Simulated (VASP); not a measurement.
# Sn8O15 (a cell with a defect) in VASP: single point with r2SCAN

Aim: the single point of Sn8O15 (a cell with a defect) with r2SCAN.

Program: VASP 6.6.1. These are calculated values, not measurements. Logs are shortened: lines on timing, memory, paths and dates and some standing lists are left out, and cuts for length are marked.

### 1 The cell of the first run

The cell holds a defect, 23 atoms: a = 7.785 Å, b = 7.068 Å, c = 7.449 Å, α = 64.80°, β = 55.23°, γ = 59.97°.

### 2 Single point, r2SCAN

File POSCAR:

```
Sn8O15
1.0
    0.0000000000      5.7509120000      5.2471140000
    4.7351460000      0.0000000000      5.2471140000
    4.7351460000      5.7509120000      0.0000000000
Sn O
8 15
Direct
    0.4686501646      0.2769928688      0.1985800068
    0.5110641290      0.7023966420      0.2869546895
    0.0325096197      0.2207383562      0.3005617262
    0.4587857015      0.2848034410      0.7083025794
    0.9441565963      0.7863049488      0.7518298838
    0.0423847404      0.2128769139      0.7908399725
    0.5570053210      0.7113841213      0.7473060648
    0.9900400483      0.7953250114      0.2122249142
    0.9726948977      0.1195131237      0.6271683936
    0.7972421615      0.1349788652      0.1034009018
    0.3638193348      0.2087977267      0.5354931568
    0.3641475478      0.0373661224      0.2381744839
    0.1370767990      0.4603354166      0.2609181625
    0.1373288703      0.2889052463      0.9636523306
    0.7039190954      0.3626096669      0.3957426626
    0.5285086131      0.3781749467      0.8719489143
    0.4773750642      0.5983673344      0.1074801727
    0.3010490775      0.6129851897      0.5970003102
    0.7506692541      0.7486762909      0.2495581881
    0.9006878052      0.5335859689      0.7010750109
    0.6004847191      0.9640993551      0.7980247695
    0.2001366573      0.8847010268      0.9021794623
    0.0239216436      0.8992856661      0.3915987121
```

File INCAR.step1:

```
PREC     = Accurate       # precision mode
ENCUT    = 580            # plane-wave cutoff, eV
ISMEAR   = 0              # smearing method
SIGMA    = 0.05           # smearing width, eV
LREAL    = F              # projectors in reciprocal space
LASPH    = T              # aspherical terms in the spheres
NELM     = 120            # most SCF steps
NELECT   = 204.0        
NBANDS   = 118            # bands
GGA      = PE             # functional
ALGO     = Normal         # electronic algorithm
EDIFF    = 1E-5           # SCF threshold, eV
LWAVE    = T              # write WAVECAR
LCHARG   = F              # write CHGCAR
GGA_COMPAT= F
```

File INCAR.step2:

```
PREC     = Accurate       # precision mode
ENCUT    = 580            # plane-wave cutoff, eV
EDIFF    = 1E-6           # SCF threshold, eV
ISMEAR   = 0              # smearing method
SIGMA    = 0.05           # smearing width, eV
LREAL    = F              # projectors in reciprocal space
LASPH    = T              # aspherical terms in the spheres
NELM     = 120            # most SCF steps
ALGO     = Normal         # electronic algorithm
ISIF     = 2              # what is computed and relaxed
LWAVE    = F              # write WAVECAR
LCHARG   = T              # write CHGCAR
METAGGA  = R2SCAN         # meta-GGA
LMIXTAU  = T            
LELF     = T              # ELF
LVHAR    = T            
NELECT   = 204.0        
NBANDS   = 118            # bands
ISTART   = 1            
GGA_COMPAT= F
```

File KPOINTS:

```
Automatic mesh
0
Gamma
  1 1 1
```

Potentials or basis: VASP PAW PBE potentials, release 64 (Sn_d, O).

Started as:

```
cat potpaw_PBE.64/Sn_d/POTCAR potpaw_PBE.64/O/POTCAR > POTCAR
cp INCAR.step1 INCAR
mpirun -np 1 vasp_gam > vasp.out
cp INCAR.step2 INCAR
mpirun -np 1 vasp_gam > vasp.out
```

OUTCAR:

```text
PREC = Accurate
   ENCUT = 580
   EDIFF = 1E-6
   ISMEAR = 0
   LREAL = F
   LASPH = T
   NELM = 120
   ISIF = 2
   METAGGA = R2SCAN
   NELECT = 204.0
   ISTART = 1

 ion  position               nearest neighbor table
   1  0.469  0.277  0.199-  10 2.01  16 2.05  11 2.06  12 2.07  13 2.09  17 2.10   3 3.23   7 3.45
                             2 3.54   6 3.61   4 3.67   8 3.68   2 3.70   6 3.71
   2  0.511  0.702  0.287-  19 1.90  17 1.96  18 1.97  12 2.02  15 2.19   4 3.25   5 3.50   1 3.54
                             7 3.67   5 3.68   3 3.68   1 3.70
   3  0.033  0.221  0.301-  15 2.01   9 2.05  14 2.06  13 2.07  12 2.09  23 2.10   1 3.23   5 3.45
                             8 3.54   4 3.61   6 3.67   2 3.68   8 3.70   4 3.71
   4  0.459  0.285  0.708-  21 1.96  16 2.00  18 2.06  15 2.06  14 2.10  11 2.14   6 3.20   2 3.25
                             3 3.61   7 3.61   7 3.64   1 3.67   3 3.71   5 3.73   5 3.74
   5  0.944  0.786  0.752-  18 2.17  20 2.18  21 2.19   9 2.21  23 2.23   7 3.33   3 3.45   2 3.50
                             6 3.61   6 3.64   8 3.67   2 3.68   4 3.73   4 3.74
   6  0.042  0.213  0.791-  20 1.96   9 2.00  22 2.06  10 2.06  11 2.10  14 2.14   4 3.20   8 3.25
                             1 3.61   5 3.61   5 3.64   3 3.67   1 3.71   7 3.73   7 3.74
   7  0.557  0.711  0.747-  22 2.17  21 2.18  20 2.19  16 2.21  17 2.23   5 3.33   1 3.45   8 3.50
                             4 3.61   4 3.64   2 3.67   8 3.68   6 3.73   6 3.74
   8  0.990  0.795  0.212-  19 1.90  23 1.96  22 1.97  13 2.02  10 2.19   6 3.25   7 3.50   3 3.54
                             5 3.67   7 3.68   1 3.68   3 3.70
   9  0.973  0.120  0.627-   6 2.00   3 2.05   5 2.21
  10  0.797  0.135  0.103-   1 2.01   6 2.06   8 2.19
  11  0.364  0.209  0.535-   1 2.06   6 2.10   4 2.14
  12  0.364  0.037  0.238-   2 2.02   1 2.07   3 2.09
  13  0.137  0.460  0.261-   8 2.02   3 2.07   1 2.09
  14  0.137  0.289  0.964-   3 2.06   4 2.10   6 2.14
  15  0.704  0.363  0.396-   3 2.01   4 2.06   2 2.19
  16  0.529  0.378  0.872-   4 2.00   1 2.05   7 2.21
  17  0.477  0.598  0.107-   2 1.96   1 2.10   7 2.23
  18  0.301  0.613  0.597-   2 1.97   4 2.06   5 2.17
  19  0.751  0.749  0.250-   2 1.90   8 1.90
  20  0.901  0.534  0.701-   6 1.96   5 2.18   7 2.19
  21  0.600  0.964  0.798-   4 1.96   7 2.18   5 2.19
  22  0.200  0.885  0.902-   8 1.97   6 2.06   7 2.17
  23  0.024  0.899  0.392-   8 1.96   3 2.10   5 2.23

  LATTYP: Found a face centered orthorhombic cell.
 ALAT       =     9.4702920000
 B/A-ratio  =     1.1081208478
 C/A-ratio  =     1.2145163000

  Lattice vectors:

 A1 = (   0.0000000000,   5.7509120000,  -5.2471140000)
 A2 = (   4.7351460000,   5.7509120000,   0.0000000000)
 A3 = (   4.7351460000,   0.0000000000,  -5.2471140000)

Analysis of symmetry for initial positions (statically):
=====================================================================
 Subroutine PRICEL returns:
 Original cell was already a primitive cell.

 Routine SETGRP: Setting up the symmetry group for a
 face centered orthorhombic supercell.

 Subroutine GETGRP returns: Found  1 space group operations
 (whereof  1 operations were pure point group operations)
 out of a pool of  8 trial point group operations.

The static configuration has the point symmetry C_1 .

Analysis of symmetry for dynamics (positions and initial velocities):
=====================================================================
 Subroutine PRICEL returns:
 Original cell was already a primitive cell.

 Routine SETGRP: Setting up the symmetry group for a
 face centered orthorhombic supercell.

 Subroutine GETGRP returns: Found  1 space group operations
 (whereof  1 operations were pure point group operations)
 out of a pool of  8 trial point group operations.

The dynamic configuration has the point symmetry C_1 .

 Subroutine INISYM returns: Found  1 space group operations
 (whereof  1 operations are pure point group operations),
 and found     1 'primitive' translations

----------------------------------------------------------------------------------------

                                     Primitive cell

  volume of cell :     285.7726

  direct lattice vectors                    reciprocal lattice vectors
     0.000000000  5.750912000  5.247114000    -0.105593365  0.086942732  0.095290478
     4.735146000  0.000000000  5.247114000     0.105593365 -0.086942732  0.095290478
     4.735146000  5.750912000  0.000000000     0.105593365  0.086942732 -0.095290478

  length of vectors
     7.784933793  7.067801141  7.449469543     0.166701147  0.166701147  0.166701147

  position of ions in fractional coordinates (direct lattice)
     0.468650165  0.276992869  0.198580007
     0.511064129  0.702396642  0.286954689
     0.032509620  0.220738356  0.300561726
     0.458785701  0.284803441  0.708302579
     0.944156596  0.786304949  0.751829884
     0.042384740  0.212876914  0.790839973
[... 15 lines left out ...]
     0.200136657  0.884701027  0.902179462
     0.023921644  0.899285666  0.391598712

  ion indices of the primitive-cell ions
   primitive index   ion index
                 1           1
                 2           2
                 3           3
                 4           4
                 5           5
                 6           6
[... 15 lines left out ...]
                22          22
                23          23

----------------------------------------------------------------------------------------

 KPOINTS: Automatic mesh

Automatic generation of k-mesh.
 Grid dimensions read from file:
 generate k-points for:    1    1    1

 Generating k-lattice:

  Cartesian coordinates                     Fractional coordinates (reciprocal lattice)
    -0.105593365  0.086942732  0.095290478     1.000000000  0.000000000  0.000000000
     0.105593365 -0.086942732  0.095290478     0.000000000  1.000000000  0.000000000
     0.105593365  0.086942732 -0.095290478     0.000000000  0.000000000  1.000000000

  Length of vectors
     0.166701147  0.166701147  0.166701147

  Shift w.r.t. Gamma in fractional coordinates (k-lattice)
     0.000000000  0.000000000  0.000000000

 Subroutine IBZKPT returns following result:
 ===========================================

 Found      1 irreducible k-points:

 Following reciprocal coordinates:
            Coordinates               Weight
  0.000000  0.000000  0.000000      1.000000
   k-points           NKPTS =      1   k-points in BZ     NKDIM =      1   number of bands    NBANDS=    118
   number of dos      NEDOS =    301   number of ions     NIONS =     23
   total plane-waves  NPLWV = 215040
   dimension x,y,z NGX =    64 NGY =   56 NGZ =   60
   dimension x,y,z NGXF=   128 NGYF=  112 NGZF=  120
   ions per type =               8  15
   NGX,Y,Z   is equivalent  to a cutoff of  13.67, 13.17, 13.39 a.u.
   NGXF,Y,Z  is equivalent  to a cutoff of  27.33, 26.34, 26.78 a.u.
 SYSTEM =  unknown system
   PREC   = accura    normal or accurate (medium, high low for compatibility)
   ISTART =      1    job   : 0-new  1-cont  2-samecut
   ICHARG =      0    charge: 1-file 2-atom 10-const
   ISPIN  =      1    spin polarized calculation?
   LNONCOLLINEAR =      F non collinear calculations
   LSORBIT =      F    spin-orbit coupling
   LASPH  =      T    aspherical Exc in radial PAW
   ENCUT  =  580.0 eV  42.63 Ry    6.53 a.u.  15.29 13.88 14.63*2*pi/ulx,y,z
   NELM   =    120;   NELMIN=  2; NELMDL=  0     # of ELM steps
   EDIFF  = 0.1E-05   stopping-criterion for ELM
   LREAL  =      F    real-space projection
   EDIFFG = 0.1E-04   stopping-criterion for IOM
   NSW    =      0    number of steps for IOM
   IBRION =     -1    ionic relax: 0-MD 1-quasi-New 2-CG
   NFREE  =      0    steps in history (QN), initial steepest desc. (CG)
   ISIF   =      2    stress and relaxation
   ISYM   =      2    0-nonsym 1-usesym 2-fastsym
   POTIM  = 0.5000    time-step for ionic-motion
   TEBEG  =    0.0;   TEEND  =   0.0 temperature during run
   PSTRESS=    0.0 pullay stress
   NELECT =     204.0000    total number of electrons
   NUPDOWN=      -1.0000    fix difference up-down
   EMIN   =  10.00;   EMAX   =-10.00  energy-range for DOS
   EFERMI =   0.00;   METHOD = LEGACY
   ISMEAR =     0;   SIGMA  =   0.05  broadening in eV -4-tet -1-fermi 0-gaus
   EFERMI_NEDOS =   21; number of points for ismear=-14 and -15
   IALGO  =     38    algorithm
   IMIX   =      4    mixing-type and parameters
     AMIX     =   0.40;   BMIX     =  1.00
     AMIX_MAG =   1.60;   BMIX_MAG =  1.00
  volume/ion in A,a.u.               =      12.42        83.85
  Fermi-wavevector in a.u.,A,eV,Ry     =   1.463114  2.764884 29.126008  2.140701
  Thomas-Fermi vector in A             =   2.579247
   LORBIT       =      0    0 simple, 1 ext, 2 COOP (PROOUT), +10 PAW based schemes
   METAGGA = R2SCAN    functional components
   LHFCALC =     F    Hartree Fock is set to
   AEXX    =    0.0000 exact exchange contribution
   IVDW    =     0    specifies the selected vdW correction
   LEPSILON=     F    determine dielectric tensor
   LRPA    =     F    only Hartree local field effects (RPA)
 non-spin polarized calculation
 Gauss-broadening in eV      SIGMA  =   0.05
  energy-cutoff  :      580.00
  volume of cell :      285.77
 maximum number of plane-waves:      4533
 NGX is ok and might be reduce to    64

 number of electron     204.0000002 magnetization

 Free energy of the ion-electron system (eV)
  ---------------------------------------------------
  ext. energy  EPLUGINS =         0.00000000
  ---------------------------------------------------
  free energy    TOTEN  =      -309.61088441 eV

  energy without entropy =     -309.61088441  energy(sigma->0) =     -309.61088441

 E-fermi :   8.7024     XC(G=0): -12.0425

 val. band max:        8.3643371387   @ k =   0.0000   0.0000   0.0000
 cond. band min:       9.3859639808   @ k =   0.0000   0.0000   0.0000
 fundamental gap:      1.0216268421
 Fermi energy:         8.7024361840

 k-point     1 :       0.0000    0.0000    0.0000
  band No.  band energies     occupation
      1     -16.0385      2.00000
      2     -16.0290      2.00000
      3     -15.9252      2.00000
      4     -15.8243      2.00000
      5     -15.8061      2.00000
      6     -15.7956      2.00000
[... 106 lines left out ...]
    113      13.9779      0.00000
    114      14.0849      0.00000
 [bands above 114 left out]

------------------------ aborting loop because EDIFF is reached ----------------------------------------

  FORCE on cell =-STRESS in cart. coord.  units (eV):
  Direction    XX          YY          ZZ          XY          YZ          ZX
  --------------------------------------------------------------------------------------
  -------------------------------------------------------------------------------------
  Total       47.5031301     38.0099773     46.5743510     -0.9692335      5.5008836     -0.2550079
  in kB      266.3251729    213.1020367    261.1179952     -5.4339846     30.8405734     -1.4296959
  external PRESSURE =     246.8484016 kB  Pullay stress =       0.0000000 kB

 VOLUME and BASIS-vectors are now :
 -----------------------------------------------------------------------------
  energy-cutoff  :      580.00
  volume of cell :      285.77
      direct lattice vectors                 reciprocal lattice vectors
     0.000000000  5.750912000  5.247114000    -0.105593365  0.086942732  0.095290478
     4.735146000  0.000000000  5.247114000     0.105593365 -0.086942732  0.095290478
     4.735146000  5.750912000  0.000000000     0.105593365  0.086942732 -0.095290478

 POSITION                                       TOTAL-FORCE (eV/Angst)
 -----------------------------------------------------------------------------------
      2.25191      3.83718      3.91247         0.004907      0.026556     -0.016439
      4.68472      4.58934      6.36717        -0.020469     -0.028233      0.035951
      2.46843      1.91546      1.32882        -0.005950     -0.026588      0.016928
      4.70250      6.71182      3.90170         0.018458     -0.030453      0.003924
      7.28329      9.75347      9.07993         0.064800      0.075342     -0.024239
      4.75275      4.79180      1.33939        -0.017576      0.030828     -0.003650
[... 15 lines left out ...]
      8.46114      6.33932      5.69227        -0.063711     -0.007029      0.051277
      6.11253      2.38962      4.84417         0.027719      0.066678      0.007401
 -----------------------------------------------------------------------------------
    total drift:                               -0.000813      0.000756     -0.000361

  FREE ENERGIE OF THE ION-ELECTRON SYSTEM (eV)
  ---------------------------------------------------
  free  energy   TOTEN  =      -309.6108844071 eV

  energy  without entropy=     -309.6108844071  energy(sigma->0) =     -309.61088441
```

It took 7 min on 1 thread of Intel Xeon 8481C, shared host; peak memory 0.54 GiB.

What came out:

* Free energy: -309.6109 eV
* Largest force: 0.102 eV/Å

Forces on the atoms (eV/Å):
```
Sn   0.005  0.027 -0.016
Sn  -0.020 -0.028  0.036
Sn  -0.006 -0.027  0.017
Sn   0.018 -0.030  0.004
Sn   0.065  0.075 -0.024
Sn  -0.018  0.031 -0.004
Sn  -0.064 -0.075  0.025
Sn   0.019  0.029 -0.036
O   -0.002 -0.012 -0.044
O    0.016  0.048  0.002
O   -0.020  0.017 -0.001
O   -0.010 -0.015  0.000
O    0.010  0.015  0.000
O    0.019 -0.017  0.001
O   -0.015 -0.049 -0.002
O    0.002  0.011  0.044
O   -0.027 -0.066 -0.008
O    0.064  0.006 -0.052
O    0.000  0.000  0.000
O    0.017 -0.069  0.044
O   -0.017  0.070 -0.044
O   -0.064 -0.007  0.051
O    0.028  0.067  0.007
```

Caveat: the k points lie up to 1.05 Å⁻¹ apart, too coarse for converged energies, forces and pressures; the cell carries a net charge on a neutralising background, which shifts energy and pressure; the cell is charged against a uniform background, so pressure and absolute levels hang on convention; the PAW data sets were made with another functional, which shifts forces and pressure a little; spin-orbit coupling is left out, which moves the levels of the heavy elements.
